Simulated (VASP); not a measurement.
# Ta3Se (R-3c) in VASP: single point with PBE

Aim: the single point of Ta3Se with PBE.

Everything below comes from runs of VASP 6.6.1. Logs are shortened: lines on timing, memory, paths and dates and some standing lists are left out, and cuts for length are marked.

### 1 The cell of the first run

It takes space group R-3c (No. 167, trigonal). The conventional cell has a = 6.029 Å, b = 6.029 Å, c = 14.860 Å, α = 90.00°, β = 90.00°, γ = 120.00°. Within 3.4 Å of Ta (site symmetry 2) lie 2 Se at 2.56 Å and 8 Ta at 2.79 to 3.34 Å. Within 3.4 Å of Se (site symmetry -3) lie 6 Ta at 2.56 Å.

### 2 Single point, PBE

The input, INCAR:

```
ALGO = Normal ; EDIFF = 1E-6
ENCUT = 500 ; GGA = PE
GGA_COMPAT = False ; ISIF = 2
ISMEAR = 0 ; LASPH = True
LCHARG = False ; LREAL = False
LWAVE = False ; NBANDS = 49
NELM = 120 ; PREC = Accurate
SIGMA = 0.1
```

The input, KPOINTS:

```
k-points
0
Gamma
  3 3 3
```

The input, POSCAR:

```
Ta3Se
1.0
    3.0143374062      1.7403285129      4.9532828383
   -3.0143374062      1.7403285129      4.9532828383
    0.0000000000     -3.4806570258      4.9532828383
Ta Se
6 2
Direct
    0.0169862783      0.4830137217      0.7500000000
    0.7500000000      0.0169862783      0.4830137217
    0.4830137217      0.7500000000      0.0169862783
    0.9830137217      0.5169862783      0.2500000000
    0.2500000000      0.9830137217      0.5169862783
    0.5169862783      0.2500000000      0.9830137217
    0.5000000000      0.5000000000      0.5000000000
    0.0000000000      0.0000000000      0.0000000000
```

Potentials or basis: VASP PAW PBE potentials, release 64 (Ta_pv, Se).

The run is started by

```bash
> cat potpaw_PBE.64/Ta_pv/POTCAR potpaw_PBE.64/Se/POTCAR > POTCAR
> mpirun -np 1 vasp_std > vasp.out
```

OUTCAR:

```text
EDIFF = 1E-6
   ENCUT = 500
   GGA = PE
   ISIF = 2
   ISMEAR = 0
   LASPH = True
   LREAL = False
   NELM = 120
   PREC = Accurate

 ion  position               nearest neighbor table
   1  0.017  0.483  0.750-   7 2.56   8 2.56   2 2.79   3 2.79   4 3.03   4 3.03   5 3.34   6 3.34
                             5 3.34   6 3.34
   2  0.750  0.017  0.483-   7 2.56   8 2.56   1 2.79   3 2.79   5 3.03   5 3.03   4 3.34   6 3.34
                             6 3.34   4 3.34
   3  0.483  0.750  0.017-   8 2.56   7 2.56   1 2.79   2 2.79   6 3.03   6 3.03   4 3.34   5 3.34
                             5 3.34   4 3.34
   4  0.983  0.517  0.250-   7 2.56   8 2.56   6 2.79   5 2.79   1 3.03   1 3.03   2 3.34   3 3.34
                             3 3.34   2 3.34
   5  0.250  0.983  0.517-   7 2.56   8 2.56   4 2.79   6 2.79   2 3.03   2 3.03   1 3.34   3 3.34
                             3 3.34   1 3.34
   6  0.517  0.250  0.983-   8 2.56   7 2.56   4 2.79   5 2.79   3 3.03   3 3.03   1 3.34   2 3.34
                             2 3.34   1 3.34
   7  0.500  0.500  0.500-   2 2.56   5 2.56   4 2.56   1 2.56   3 2.56   6 2.56
   8  0.000  0.000  0.000-   3 2.56   6 2.56   4 2.56   1 2.56   5 2.56   2 2.56

  LATTYP: Found a trigonal (rhomboedric) cell.
 ALAT       =     6.0539230427
 COS(alpha) =     0.5041618601

  Lattice vectors:

 A1 = (   3.0143374062,   1.7403285129,   4.9532828383)
 A2 = (  -3.0143374062,   1.7403285129,   4.9532828383)
 A3 = (   0.0000000000,  -3.4806570258,   4.9532828383)

Analysis of symmetry for initial positions (statically):
=====================================================================
 Subroutine PRICEL returns:
 Original cell was already a primitive cell.

 Routine SETGRP: Setting up the symmetry group for a
 trigonal (rhombohedral) supercell.

 Subroutine GETGRP returns: Found 12 space group operations
 (whereof  6 operations were pure point group operations)
 out of a pool of 12 trial point group operations.

The static configuration has the point symmetry S_6 .
 The point group associated with its full space group is D_3d.

Analysis of symmetry for dynamics (positions and initial velocities):
=====================================================================
 Subroutine PRICEL returns:
 Original cell was already a primitive cell.

 Routine SETGRP: Setting up the symmetry group for a
 trigonal (rhombohedral) supercell.

 Subroutine GETGRP returns: Found 12 space group operations
 (whereof  6 operations were pure point group operations)
 out of a pool of 12 trial point group operations.

The dynamic configuration has the point symmetry S_6 .
 The point group associated with its full space group is D_3d.

 Subroutine INISYM returns: Found 12 space group operations
 (whereof  6 operations are pure point group operations),
 and found     1 'primitive' translations

----------------------------------------------------------------------------------------

                                     Primitive cell

  volume of cell :     155.9077

  direct lattice vectors                    reciprocal lattice vectors
     3.014337406  1.740328513  4.953282838     0.165873933  0.095767360  0.067295437
    -3.014337406  1.740328513  4.953282838    -0.165873933  0.095767360  0.067295437
     0.000000000 -3.480657026  4.953282838     0.000000000 -0.191534719  0.067295437

  length of vectors
     6.053923043  6.053923043  6.053923043     0.203012868  0.203012868  0.203012868

  position of ions in fractional coordinates (direct lattice)
     0.016986278  0.483013722  0.750000000
     0.750000000  0.016986278  0.483013722
     0.483013722  0.750000000  0.016986278
     0.983013722  0.516986278  0.250000000
     0.250000000  0.983013722  0.516986278
     0.516986278  0.250000000  0.983013722
     0.500000000  0.500000000  0.500000000
     0.000000000  0.000000000  0.000000000

  ion indices of the primitive-cell ions
   primitive index   ion index
                 1           1
                 2           2
                 3           3
                 4           4
                 5           5
                 6           6
                 7           7
                 8           8

----------------------------------------------------------------------------------------

 KPOINTS: k-points

Automatic generation of k-mesh.
 Grid dimensions read from file:
 generate k-points for:    3    3    3

 Generating k-lattice:

  Cartesian coordinates                     Fractional coordinates (reciprocal lattice)
     0.055291311  0.031922453  0.022431812     0.333333333 -0.000000000 -0.000000000
    -0.055291311  0.031922453  0.022431812    -0.000000000  0.333333333 -0.000000000
     0.000000000 -0.063844906  0.022431812    -0.000000000 -0.000000000  0.333333333

  Length of vectors
     0.067670956  0.067670956  0.067670956

  Shift w.r.t. Gamma in fractional coordinates (k-lattice)
     0.000000000  0.000000000  0.000000000

 Subroutine IBZKPT returns following result:
 ===========================================

 Found      6 irreducible k-points:

 Following reciprocal coordinates:
            Coordinates               Weight
  0.000000  0.000000  0.000000      1.000000
  0.333333 -0.000000  0.000000      6.000000
  0.333333  0.333333  0.000000      6.000000
 -0.333333  0.333333  0.000000      6.000000
  0.333333  0.333333  0.333333      2.000000
 -0.333333  0.333333  0.333333      6.000000
   k-points           NKPTS =      6   k-points in BZ     NKDIM =      6   number of bands    NBANDS=     49
   number of dos      NEDOS =    301   number of ions     NIONS =      8
   total plane-waves  NPLWV = 110592
   dimension x,y,z NGX =    48 NGY =   48 NGZ =   48
   dimension x,y,z NGXF=    96 NGYF=   96 NGZF=   96
   ions per type =               6   2
   NGX,Y,Z   is equivalent  to a cutoff of  13.18, 13.18, 13.18 a.u.
   NGXF,Y,Z  is equivalent  to a cutoff of  26.36, 26.36, 26.36 a.u.
 SYSTEM =  unknown system
   PREC   = accura    normal or accurate (medium, high low for compatibility)
   ISTART =      0    job   : 0-new  1-cont  2-samecut
   ICHARG =      2    charge: 1-file 2-atom 10-const
   ISPIN  =      1    spin polarized calculation?
   LNONCOLLINEAR =      F non collinear calculations
   LSORBIT =      F    spin-orbit coupling
   LASPH  =      T    aspherical Exc in radial PAW
   ENCUT  =  500.0 eV  36.75 Ry    6.06 a.u.  11.04 11.04 11.04*2*pi/ulx,y,z
   NELM   =    120;   NELMIN=  2; NELMDL= -5     # of ELM steps
   EDIFF  = 0.1E-05   stopping-criterion for ELM
   LREAL  =      F    real-space projection
   EDIFFG = 0.1E-04   stopping-criterion for IOM
   NSW    =      0    number of steps for IOM
   IBRION =     -1    ionic relax: 0-MD 1-quasi-New 2-CG
   NFREE  =      0    steps in history (QN), initial steepest desc. (CG)
   ISIF   =      2    stress and relaxation
   ISYM   =      2    0-nonsym 1-usesym 2-fastsym
   POTIM  = 0.5000    time-step for ionic-motion
   TEBEG  =    0.0;   TEEND  =   0.0 temperature during run
   PSTRESS=    0.0 pullay stress
   NELECT =      78.0000    total number of electrons
   NUPDOWN=      -1.0000    fix difference up-down
   EMIN   =  10.00;   EMAX   =-10.00  energy-range for DOS
   EFERMI =   0.00;   METHOD = LEGACY
   ISMEAR =     0;   SIGMA  =   0.10  broadening in eV -4-tet -1-fermi 0-gaus
   EFERMI_NEDOS =   21; number of points for ismear=-14 and -15
   IALGO  =     38    algorithm
   IMIX   =      4    mixing-type and parameters
     AMIX     =   0.40;   BMIX     =  1.00
     AMIX_MAG =   1.60;   BMIX_MAG =  1.00
  volume/ion in A,a.u.               =      19.49       131.51
  Fermi-wavevector in a.u.,A,eV,Ry     =   1.299622  2.455930 22.980492  1.689019
  Thomas-Fermi vector in A             =   2.430874
   LORBIT       =      0    0 simple, 1 ext, 2 COOP (PROOUT), +10 PAW based schemes
   GGA     = PE    functional components
   LHFCALC =     F    Hartree Fock is set to
   AEXX    =    0.0000 exact exchange contribution
   IVDW    =     0    specifies the selected vdW correction
   LEPSILON=     F    determine dielectric tensor
   LRPA    =     F    only Hartree local field effects (RPA)
 non-spin polarized calculation
 Gauss-broadening in eV      SIGMA  =   0.10
  energy-cutoff  :      500.00
  volume of cell :      155.91
 maximum number of plane-waves:      3972
 NGX is ok and might be reduce to    48
   NGX = 23   NGY = 23   NGZ = 23

 number of electron      77.9999997 magnetization

 Free energy of the ion-electron system (eV)
  ---------------------------------------------------
  ext. energy  EPLUGINS =         0.00000000
  ---------------------------------------------------
  free energy    TOTEN  =       -75.66627150 eV

  energy without entropy =      -75.61899227  energy(sigma->0) =      -75.64263188

 E-fermi :   6.0264     XC(G=0): -11.7680

 val. band max:        5.9974068781   @ k =   0.0000   0.0000   0.0000
 cond. band min:       6.0340586137   @ k =  -0.3333   0.3333   0.3333
 fundamental gap:      0.0366517357
 Fermi energy:         6.0263732227

 k-point     1 :       0.0000    0.0000    0.0000
  band No.  band energies     occupation
      1     -28.9751      2.00000
      2     -28.9711      2.00000
      3     -28.9711      2.00000
      4     -28.9391      2.00000
      5     -28.9015      2.00000
      6     -28.8887      2.00000
[... 41 lines left out ...]
     48       8.2075      0.00000
     49       8.6675      0.00000

 k-point     2 :       0.3333   -0.0000    0.0000
  band No.  band energies     occupation
      1     -28.9894      2.00000
      2     -28.9868      2.00000
      3     -28.9437      2.00000
      4     -28.9144      2.00000
      5     -28.8978      2.00000
      6     -28.8676      2.00000
[... 200 lines left out ...]
 k-point     6 :      -0.3333    0.3333    0.3333
  band No.  band energies     occupation
      1     -28.9866      2.00000
      2     -28.9394      2.00000
      3     -28.9294      2.00000
      4     -28.9054      2.00000
      5     -28.8940      2.00000
      6     -28.8854      2.00000
[... 41 lines left out ...]
     48       8.0702      0.00000
     49       8.2850      0.00000

------------------------ aborting loop because EDIFF is reached ----------------------------------------

  FORCE on cell =-STRESS in cart. coord.  units (eV):
  Direction    XX          YY          ZZ          XY          YZ          ZX
  --------------------------------------------------------------------------------------
  -------------------------------------------------------------------------------------
  Total        0.1637732      0.1637732      0.1057098      0.0000000     -0.0000000      0.0000000
  in kB        1.6830070      1.6830070      1.0863219      0.0000000     -0.0000000      0.0000000
  external PRESSURE =       1.4841120 kB  Pullay stress =       0.0000000 kB

 VOLUME and BASIS-vectors are now :
 -----------------------------------------------------------------------------
  energy-cutoff  :      500.00
  volume of cell :      155.91
      direct lattice vectors                 reciprocal lattice vectors
     3.014337406  1.740328513  4.953282838     0.165873933  0.095767360  0.067295437
    -3.014337406  1.740328513  4.953282838    -0.165873933  0.095767360  0.067295437
     0.000000000 -3.480657026  4.953282838     0.000000000 -0.191534719  0.067295437

 POSITION                                       TOTAL-FORCE (eV/Angst)
 -----------------------------------------------------------------------------------
     -1.40476     -1.74033      6.19160        -0.031390      0.000000      0.000000
      2.20955     -0.34640      6.19160         0.015695     -0.027184     -0.000000
     -0.80479      2.08673      6.19160         0.015695      0.027184     -0.000000
      1.40476      1.74033      8.66824         0.031390      0.000000     -0.000000
     -2.20955      0.34640      8.66824        -0.015695      0.027184     -0.000000
      0.80479     -2.08673      8.66824        -0.015695     -0.027184     -0.000000
      0.00000      0.00000      7.42992        -0.000000      0.000000     -0.000000
      0.00000      0.00000      0.00000        -0.000000      0.000000     -0.000000
 -----------------------------------------------------------------------------------
    total drift:                                0.000000      0.000000     -0.000000

  FREE ENERGIE OF THE ION-ELECTRON SYSTEM (eV)
  ---------------------------------------------------
  free  energy   TOTEN  =       -75.6662714983 eV

  energy  without entropy=      -75.6189922678  energy(sigma->0) =      -75.64263188
```

It took 57 s on 1 thread of Intel Xeon (Emerald Rapids), shared host; peak memory 0.33 GiB.

What came out:

```yaml
Free_energy: -75.6663 eV
Pressure: 0.1 GPa
Largest_force: 0.031 eV/Å
Band_gap_on_the_k_mesh: zero (bands 39 and 40 overlap by 0.52 eV)
```

Forces in eV/Å, atoms in the order of the input:
```
Ta  -0.031  0.000  0.000
Ta   0.016 -0.027  0.000
Ta   0.016  0.027  0.000
Ta   0.031  0.000  0.000
Ta  -0.016  0.027  0.000
Ta  -0.016 -0.027  0.000
Se   0.000  0.000  0.000
Se   0.000  0.000  0.000
```

Caveat: the k points lie up to 0.43 Å⁻¹ apart, too coarse for converged energies and pressures of a metal; spin-orbit coupling is left out, which moves the levels of the heavy elements.

The gap in the log of VASP goes by the Fermi energy; the results here count the filled bands.